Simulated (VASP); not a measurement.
Write the native input for VASP 6.6.1 that does the following.

```yaml
Task: relaxation of cell and atoms
Functional: LDA
Potentials_or_basis: VASP PAW LDA potentials, release 64 (Rb_sv)
Cutoff: 500 eV
k_mesh: 5 × 5 × 5
Occupations: gaussian, width 0.02 eV
Spin: no spin polarisation
Dipole_correction: no
Further_INCAR_settings: ALGO = Normal; EDIFF = 1e-07; IBRION = 2; EDIFFG = -0.03; NSW = 80; ISIF = 3
```

The structure of Rb lies in POSCAR:

```
Rb
1.0
   -2.8025000000      2.8025000000      2.8025000000
    2.8025000000     -2.8025000000      2.8025000000
    2.8025000000      2.8025000000     -2.8025000000
Rb
1
Direct
    0.0000000000      0.0000000000      0.0000000000
```

These files were run (other wordings do the same):

INCAR

```
SYSTEM = Rb
ALGO = Normal
EDIFF = 1E-7
EDIFFG = -0.03
ENCUT = 500
GGA = CA
GGA_COMPAT = .False.
IBRION = 2
ISIF = 3
ISMEAR = 0
LASPH = .True.
LCHARG = .False.
LREAL = .False.
LWAVE = .False.
NELM = 120
NELMIN = 4
NSW = 80
PREC = Accurate
SIGMA = 0.02
```

KPOINTS

```
k-points
0
Gamma
  5 5 5
  0 0 0
```

Potentials or basis: VASP PAW LDA potentials, release 64 (Rb_sv).

Run with:

```bash
$ cat potpaw_LDA.64/Rb_sv/POTCAR > POTCAR
$ mpirun -np 1 vasp_std > vasp.out
```

It gave:

The relaxed volume is 76.83 Å³/atom, the relaxed cell is a = 4.639 Å, b = 4.639 Å, c = 4.639 Å, α = 109.47°, β = 109.47°, γ = 109.47° and the space group after relaxing (to 0.1 Å) is Im-3m (No. 229). The energy gained by relaxing is 14.3 meV/atom, the ionic steps are 4 and the pressure after relaxing is 0.0 GPa. The band gap on the k mesh is zero (an odd number of electrons rules out a gap without spin polarisation).

It took 32 s on 1 thread of Intel Xeon 8259CL, with other jobs on the host, peak memory 0.17 GiB.
